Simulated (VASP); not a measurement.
Here is a VASP 6.6.1 calculation.

INCAR

```
SYSTEM = Sc3In
ALGO = Normal ; EDIFF = 1E-6
ENCUT = 520 ; GGA = PE
ISIF = 2 ; ISMEAR = 0
ISPIN = 2 ; LASPH = .True.
LCHARG = .True. ; LELF = .True.
LMAXMIX = 4 ; LORBIT = 11
LREAL = .False. ; LVHAR = .True.
LWAVE = .False. ; MAGMOM = -1 -1 -1 -1 -1 -1 0 0
NBANDS = 60 ; NELM = 150
PREC = Accurate ; SIGMA = 0.1
```

The input KPOINTS:

```
k-points
0
Gamma
  3 3 4
  0 0 0
```

File POSCAR:

```
Sc3In
1.0
    6.4065852200      0.0000000000      0.0000000000
   -3.2032926100      5.5482654600      0.0000000000
    0.0000000000      0.0000000000      5.2251935000
Sc In
6 2
Direct
    0.8308191300      0.1691808800      0.2500000000
    0.6616382000      0.8308191300      0.7500000000
    0.1691808800      0.3383617700      0.7500000000
    0.8308191300      0.6616382000      0.2500000000
    0.3383617700      0.1691808800      0.2500000000
    0.1691808800      0.8308191300      0.7500000000
    0.3333333400      0.6666666900      0.2500000000
    0.6666666900      0.3333333400      0.7500000000
```

Potentials or basis: VASP PAW PBE potentials, release 64 (Sc_sv, In_d).

The run is started by

```console
$ cat potpaw_PBE.64/Sc_sv/POTCAR potpaw_PBE.64/In_d/POTCAR > POTCAR
$ mpirun -np 1 vasp_std > vasp.out
```

(1) What does it give for the site moments?

(2) What does it give for the pressure?

(3) Estimate the largest force.

(4) Estimate the net moment.

Results:

(1) Sc -0.29; In +0.03 μB.

(2) 0.3 GPa.

(3) 0.087 eV/Å.

(4) -2.56 μB per cell.

Caveat: the k points lie up to 0.38 Å⁻¹ apart.

The PBE single point behind this (8 atoms in its input) took 3.7 min of wall time on one MPI rank of Intel Xeon Platinum 8488C (Sapphire Rapids). The host was shared with other jobs, which can slow a run.
